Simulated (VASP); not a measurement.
# ThB (Cmcm) in VASP: a series of runs

Runs on ThB. Level: PBEsol. Tasks: single point.

Program: VASP 6.6.1. These are calculated values, not measurements. Logs are shortened: lines on timing, memory, paths and dates and some standing lists are left out, and cuts for length are marked.

## Step 1: The cell of the first run

It takes space group Cmcm (No. 63, orthorhombic). Conventional cell: a = 3.650 Å, b = 12.831 Å, c = 3.215 Å, α = 90.00°, β = 90.00°, γ = 90.00°. Within 3.7 Å of Th (site symmetry m2m) lie 6 B at 2.69 to 2.75 Å and 6 Th at 3.21 to 3.65 Å. B (site symmetry m2m) has 2 B at 1.75 Å within 2.3 Å.

## Step 2: Single point, PBEsol (18.82 Å³/atom)

File INCAR:

```
PREC = Accurate
ENCUT = 520
EDIFF = 1E-6
ISMEAR = 0
SIGMA = 0.05
LREAL = False
LASPH = True
NELM = 100
ALGO = Normal
ISIF = 2
LWAVE = False
LCHARG = False
GGA = PS
NBANDS = 23
```

File KPOINTS:

```
regular mesh
0
Gamma
  10 10 10
```

File POSCAR:

```
ThB
1.0
    1.8249918733     -6.4156205267      0.0000000000
    1.8249918733      6.4156205267      0.0000000000
    0.0000000000      0.0000000000      3.2148488482
Th B
2 2
Direct
    0.8732417963      0.1267582037      0.2500000000
    0.1267582037      0.8732417963      0.7500000000
    0.5273135963      0.4726864037      0.2500000000
    0.4726864037      0.5273135963      0.7500000000
```

Potentials or basis: VASP PAW PBE potentials, release 64 (Th, B).

Run with:

```console
$ cat potpaw_PBE.64/Th/POTCAR potpaw_PBE.64/B/POTCAR > POTCAR
$ mpirun -np 1 vasp_std > vasp.out
```

OUTCAR:

```text
PREC = Accurate
   ENCUT = 520
   EDIFF = 1E-6
   ISMEAR = 0
   LREAL = False
   LASPH = True
   NELM = 100
   ISIF = 2
   GGA = PS

 ion  position               nearest neighbor table
   1  0.873  0.127  0.250-   3 2.69   3 2.69   4 2.75   4 2.75   4 2.75   4 2.75   2 3.63   2 3.63

   2  0.127  0.873  0.750-   4 2.69   4 2.69   3 2.75   3 2.75   3 2.75   3 2.75   1 3.63   1 3.63

   3  0.527  0.473  0.250-   4 1.75   4 1.75   1 2.69   1 2.69   2 2.75   2 2.75   2 2.75   2 2.75

   4  0.473  0.527  0.750-   3 1.75   3 1.75   2 2.69   2 2.69   1 2.75   1 2.75   1 2.75   1 2.75

  LATTYP: Found a base centered orthorhombic cell.
 ALAT       =     3.6499837466
 B/A-ratio  =     3.5154241619
 C/A-ratio  =     0.8807844285

  Lattice vectors:

 A1 = (   1.8249918733,  -6.4156205267,   0.0000000000)
 A2 = (   1.8249918733,   6.4156205267,   0.0000000000)
 A3 = (   0.0000000000,   0.0000000000,   3.2148488482)

Analysis of symmetry for initial positions (statically):
=====================================================================
 Subroutine PRICEL returns:
 Original cell was already a primitive cell.

 Routine SETGRP: Setting up the symmetry group for a
 base centered orthorhombic supercell.

 Subroutine GETGRP returns: Found  8 space group operations
 (whereof  4 operations were pure point group operations)
 out of a pool of  8 trial point group operations.

The static configuration has the point symmetry C_2h.
 The point group associated with its full space group is D_2h.

Analysis of symmetry for dynamics (positions and initial velocities):
=====================================================================
 Subroutine PRICEL returns:
 Original cell was already a primitive cell.

 Routine SETGRP: Setting up the symmetry group for a
 base centered orthorhombic supercell.

 Subroutine GETGRP returns: Found  8 space group operations
 (whereof  4 operations were pure point group operations)
 out of a pool of  8 trial point group operations.

The dynamic configuration has the point symmetry C_2h.
 The point group associated with its full space group is D_2h.

 Subroutine INISYM returns: Found  8 space group operations
 (whereof  4 operations are pure point group operations),
 and found     1 'primitive' translations

----------------------------------------------------------------------------------------

                                     Primitive cell

  volume of cell :      75.2818

  direct lattice vectors                    reciprocal lattice vectors
     1.824991873 -6.415620527  0.000000000     0.273973823 -0.077934784  0.000000000
     1.824991873  6.415620527  0.000000000     0.273973823  0.077934784  0.000000000
     0.000000000  0.000000000  3.214848848     0.000000000  0.000000000  0.311056615

  length of vectors
     6.670141084  6.670141084  3.214848848     0.284842915  0.284842915  0.311056615

  position of ions in fractional coordinates (direct lattice)
     0.873241796  0.126758204  0.250000000
     0.126758204  0.873241796  0.750000000
     0.527313596  0.472686404  0.250000000
     0.472686404  0.527313596  0.750000000

  ion indices of the primitive-cell ions
   primitive index   ion index
                 1           1
                 2           2
                 3           3
                 4           4

----------------------------------------------------------------------------------------

 KPOINTS: regular mesh

Automatic generation of k-mesh.
 Grid dimensions read from file:
 generate k-points for:   10   10   10

 Generating k-lattice:

  Cartesian coordinates                     Fractional coordinates (reciprocal lattice)
     0.027397382 -0.007793478  0.000000000     0.100000000  0.000000000  0.000000000
     0.027397382  0.007793478  0.000000000     0.000000000  0.100000000  0.000000000
     0.000000000  0.000000000  0.031105661     0.000000000  0.000000000  0.100000000

  Length of vectors
     0.028484291  0.028484291  0.031105661

  Shift w.r.t. Gamma in fractional coordinates (k-lattice)
     0.000000000  0.000000000  0.000000000

 Subroutine IBZKPT returns following result:
 ===========================================

 Found    186 irreducible k-points:

 Following reciprocal coordinates:
            Coordinates               Weight
  0.000000  0.000000  0.000000      1.000000
  0.100000 -0.000000  0.000000      4.000000
  0.200000 -0.000000  0.000000      4.000000
  0.300000 -0.000000  0.000000      4.000000
  0.400000 -0.000000  0.000000      4.000000
  0.500000 -0.000000  0.000000      2.000000
[... 16 lines left out ...]
  0.300000  0.300000  0.000000      2.000000
  0.400000  0.300000  0.000000      4.000000
 [... further k-points ...]
   k-points           NKPTS =    186   k-points in BZ     NKDIM =    186   number of bands    NBANDS=     23
   number of dos      NEDOS =    301   number of ions     NIONS =      4
   total plane-waves  NPLWV =  60000
   dimension x,y,z NGX =    50 NGY =   50 NGZ =   24
   dimension x,y,z NGXF=   100 NGYF=  100 NGZF=   48
   ions per type =               2   2
   NGX,Y,Z   is equivalent  to a cutoff of  12.46, 12.46, 12.41 a.u.
   NGXF,Y,Z  is equivalent  to a cutoff of  24.92, 24.92, 24.82 a.u.
 SYSTEM =  unknown system
   PREC   = accura    normal or accurate (medium, high low for compatibility)
   ISTART =      0    job   : 0-new  1-cont  2-samecut
   ICHARG =      2    charge: 1-file 2-atom 10-const
   ISPIN  =      1    spin polarized calculation?
   LNONCOLLINEAR =      F non collinear calculations
   LSORBIT =      F    spin-orbit coupling
   LASPH  =      T    aspherical Exc in radial PAW
   ENCUT  =  520.0 eV  38.22 Ry    6.18 a.u.  12.40 12.40  5.98*2*pi/ulx,y,z
   NELM   =    100;   NELMIN=  2; NELMDL= -5     # of ELM steps
   EDIFF  = 0.1E-05   stopping-criterion for ELM
   LREAL  =      F    real-space projection
   EDIFFG = 0.1E-04   stopping-criterion for IOM
   NSW    =      0    number of steps for IOM
   IBRION =     -1    ionic relax: 0-MD 1-quasi-New 2-CG
   NFREE  =      0    steps in history (QN), initial steepest desc. (CG)
   ISIF   =      2    stress and relaxation
   ISYM   =      2    0-nonsym 1-usesym 2-fastsym
   POTIM  = 0.5000    time-step for ionic-motion
   TEBEG  =    0.0;   TEEND  =   0.0 temperature during run
   PSTRESS=    0.0 pullay stress
   NELECT =      30.0000    total number of electrons
   NUPDOWN=      -1.0000    fix difference up-down
   EMIN   =  10.00;   EMAX   =-10.00  energy-range for DOS
   EFERMI =   0.00;   METHOD = LEGACY
   ISMEAR =     0;   SIGMA  =   0.05  broadening in eV -4-tet -1-fermi 0-gaus
   EFERMI_NEDOS =   21; number of points for ismear=-14 and -15
   IALGO  =     38    algorithm
   IMIX   =      4    mixing-type and parameters
     AMIX     =   0.40;   BMIX     =  1.00
     AMIX_MAG =   1.60;   BMIX_MAG =  1.00
  volume/ion in A,a.u.               =      18.82       127.01
  Fermi-wavevector in a.u.,A,eV,Ry     =   1.204717  2.276586 19.746735  1.451344
  Thomas-Fermi vector in A             =   2.340435
   LORBIT       =      0    0 simple, 1 ext, 2 COOP (PROOUT), +10 PAW based schemes
   GGA     = PS    functional components
   LHFCALC =     F    Hartree Fock is set to
   AEXX    =    0.0000 exact exchange contribution
   IVDW    =     0    specifies the selected vdW correction
   LEPSILON=     F    determine dielectric tensor
   LRPA    =     F    only Hartree local field effects (RPA)
 non-spin polarized calculation
 Gauss-broadening in eV      SIGMA  =   0.05
  energy-cutoff  :      520.00
  volume of cell :       75.28
 maximum number of plane-waves:      2046
 NGX is ok and might be reduce to    50
   NGX = 25   NGY = 25   NGZ = 11

 number of electron      30.0000000 magnetization

 Free energy of the ion-electron system (eV)
  ---------------------------------------------------
  ext. energy  EPLUGINS =         0.00000000
  ---------------------------------------------------
  free energy    TOTEN  =       -31.47917555 eV

  energy without entropy =      -31.47454615  energy(sigma->0) =      -31.47686085

 E-fermi :   7.6397     XC(G=0): -11.3100

 val. band max:        7.6354637522   @ k =   0.3000   0.3000   0.0000
 cond. band min:       7.6430529662   @ k =   0.1000   0.1000   0.1000
 fundamental gap:      0.0075892140
 Fermi energy:         7.6396731054

 k-point     1 :       0.0000    0.0000    0.0000
  band No.  band energies     occupation
      1     -31.6046      2.00000
      2     -31.4955      2.00000
      3     -10.7344      2.00000
      4      -9.2200      2.00000
      5      -9.1288      2.00000
      6      -8.9801      2.00000
[... 15 lines left out ...]
     22       9.8430      0.00000
     23      10.4020      0.00000

 k-point     2 :       0.1000   -0.0000    0.0000
  band No.  band energies     occupation
      1     -31.5968      2.00000
      2     -31.4910      2.00000
      3     -10.6889      2.00000
      4      -9.4047      2.00000
      5      -9.2856      2.00000
      6      -8.9586      2.00000
[... 15 lines left out ...]
     22       9.9827      0.00000
     23      10.4180      0.00000

 k-point     3 :       0.2000   -0.0000    0.0000
  band No.  band energies     occupation
      1     -31.5759      2.00000
      2     -31.4792      2.00000
      3     -10.5664      2.00000
      4      -9.8362      2.00000
      5      -9.6149      2.00000
      6      -8.9714      2.00000
[... 15 lines left out ...]
     22      10.2454      0.00000
     23      10.4691      0.00000
[... 495 lines left out ...]
 k-point    23 :       0.3000    0.3000    0.0000
  band No.  band energies     occupation
      1     -31.5184      2.00000
      2     -31.4632      2.00000
      3     -10.7366      2.00000
      4     -10.2449      2.00000
      5     -10.0055      2.00000
      6      -9.2172      2.00000
[... 15 lines left out ...]
     22      10.3537      0.00000
     23      10.5204      0.00000

 k-point    24 :       0.4000    0.3000    0.0000
  band No.  band energies     occupation
      1     -31.5306      2.00000
      2     -31.4843      2.00000
      3     -10.5294      2.00000
      4      -9.9812      2.00000
      5      -9.8850      2.00000
      6      -9.3366      2.00000
[... 15 lines left out ...]
     22      10.2817      0.00000
     23      10.4624      0.00000

 [... further k-points ...]
[... 5 lines left out ...]
  --------------------------------------------------------------------------------------
  -------------------------------------------------------------------------------------
  Total        1.4551167      1.4211466      1.5600646      0.0000000     -0.0000000      0.0000000
  in kB       30.9683626     30.2453978     33.2019052      0.0000000     -0.0000000      0.0000000
  external PRESSURE =      31.4718885 kB  Pullay stress =       0.0000000 kB

 VOLUME and BASIS-vectors are now :
 -----------------------------------------------------------------------------
  energy-cutoff  :      520.00
  volume of cell :       75.28
      direct lattice vectors                 reciprocal lattice vectors
     1.824991873 -6.415620527  0.000000000     0.273973823 -0.077934784  0.000000000
     1.824991873  6.415620527  0.000000000     0.273973823  0.077934784  0.000000000
     0.000000000  0.000000000  3.214848848     0.000000000  0.000000000  0.311056615

 POSITION                                       TOTAL-FORCE (eV/Angst)
 -----------------------------------------------------------------------------------
      1.82499     -4.78916      0.80371         0.000000      0.025574      0.000000
      1.82499      4.78916      2.41114         0.000000     -0.025574      0.000000
      1.82499     -0.35047      0.80371         0.000000      0.009181      0.000000
      1.82499      0.35047      2.41114         0.000000     -0.009181      0.000000
 -----------------------------------------------------------------------------------
    total drift:                               -0.000000     -0.000000      0.000000

  FREE ENERGIE OF THE ION-ELECTRON SYSTEM (eV)
  ---------------------------------------------------
  free  energy   TOTEN  =       -31.4791755512 eV

  energy  without entropy=      -31.4745461466  energy(sigma->0) =      -31.47686085
```

Wall time 8.3 min (1 thread of Intel Xeon Platinum 8488C (Sapphire Rapids), shared host); peak memory 0.48 GiB.

Results:

| Item | Value |
| --- | --- |
| Free energy | -31.4792 eV |
| Pressure | 3.1 GPa |
| Largest force | 0.026 eV/Å |
| Band gap on the k mesh | zero (bands 15 and 16 overlap by 2.15 eV) |

Forces in eV/Å, atoms in the order of the input:
```
Th   0.000  0.026  0.000
Th   0.000 -0.026  0.000
B    0.000  0.009  0.000
B    0.000 -0.009  0.000
```

Caveat: the cell stands under pressure; the PAW data sets were made with another functional, which shifts forces and pressure a little; spin-orbit coupling is left out, which moves the levels of the heavy elements.

## Step 3: Single point, PBEsol (20.39 Å³/atom)

This run uses another cell than the first one, of 20.39 Å³/atom.

File INCAR:

```
ALGO = Normal ; EDIFF = 1E-6
ENCUT = 500 ; GGA = PS
GGA_COMPAT = F ; ISIF = 2
ISMEAR = 0 ; LASPH = T
LCHARG = F ; LMAXMIX = 6
LREAL = F ; LWAVE = F
NBANDS = 23 ; NELM = 200
PREC = Accurate ; SIGMA = 0.05
```

File KPOINTS:

```
k-points
0
Gamma
  10 10 10
```

File POSCAR:

```
ThB
1.0
    1.8332486141     -6.8321068631      0.0000000000
    1.8332486141      6.8321068631      0.0000000000
    0.0000000000      0.0000000000      3.2554888604
Th B
2 2
Direct
    0.8795850555      0.1204149445      0.2500000000
    0.1204149445      0.8795850555      0.7500000000
    0.5258920137      0.4741079863      0.2500000000
    0.4741079863      0.5258920137      0.7500000000
```

Potentials or basis: VASP PAW PBE potentials, release 64 (Th, B).

Run with:

```console
$ cat potpaw_PBE.64/Th/POTCAR potpaw_PBE.64/B/POTCAR > POTCAR
$ mpirun -np 1 vasp_std > vasp.out
```

Wall time 8.4 min (1 thread of Intel Xeon Platinum 8488C (Sapphire Rapids), shared host); peak memory 0.5 GiB.

The run converged. Its results:

* Free energy: -31.4914 eV
* Pressure: -1.9 GPa
* Largest force: 0.030 eV/Å
* Band gap on the k mesh: zero (bands 15 and 16 overlap by 1.95 eV)

Forces in eV/Å, atoms in the order of the input:
```
Th   0.000  0.030  0.000
Th   0.000 -0.030  0.000
B    0.000  0.008  0.000
B    0.000 -0.008  0.000
```

Stress tensor (GPa, compression positive):
```
-1.89  0.00  0.00
 0.00 -2.04  0.00
 0.00  0.00 -1.67
```

Levels at points of the mesh, in eV from the Fermi level:
| k point | band 12 | band 13 | band 14 | band 15 | band 16 | band 17 | band 18 | band 19 |
| --- | --- | --- | --- | --- | --- | --- | --- | --- |
| (0.00, 0.00, 0.00) | -2.58 | -2.36 | -1.80 | -0.94 | -0.37 | 0.93 | 1.08 | 1.60 |
| (0.50, 0.00, 0.00) | -2.23 | -2.03 | -0.40 | -0.37 | 0.06 | 0.63 | 1.47 | 1.53 |
| (0.50, 0.50, 0.00) | -2.67 | -2.00 | -1.73 | -1.30 | -0.63 | 1.22 | 1.56 | 1.60 |
| (0.00, 0.00, 0.50) | -2.23 | -1.49 | -1.49 | -0.29 | -0.29 | 0.94 | 0.94 | 1.55 |
| (0.50, 0.00, 0.50) | -3.20 | -2.45 | -2.45 | 0.60 | 0.60 | 1.53 | 1.53 | 2.47 |
| (0.50, 0.50, 0.50) | -1.93 | -1.45 | -1.45 | -0.91 | -0.91 | 0.73 | 0.73 | 2.12 |

Caveat: the PAW data sets were made with another functional, which shifts forces and pressure a little; spin-orbit coupling is left out, which moves the levels of the heavy elements.
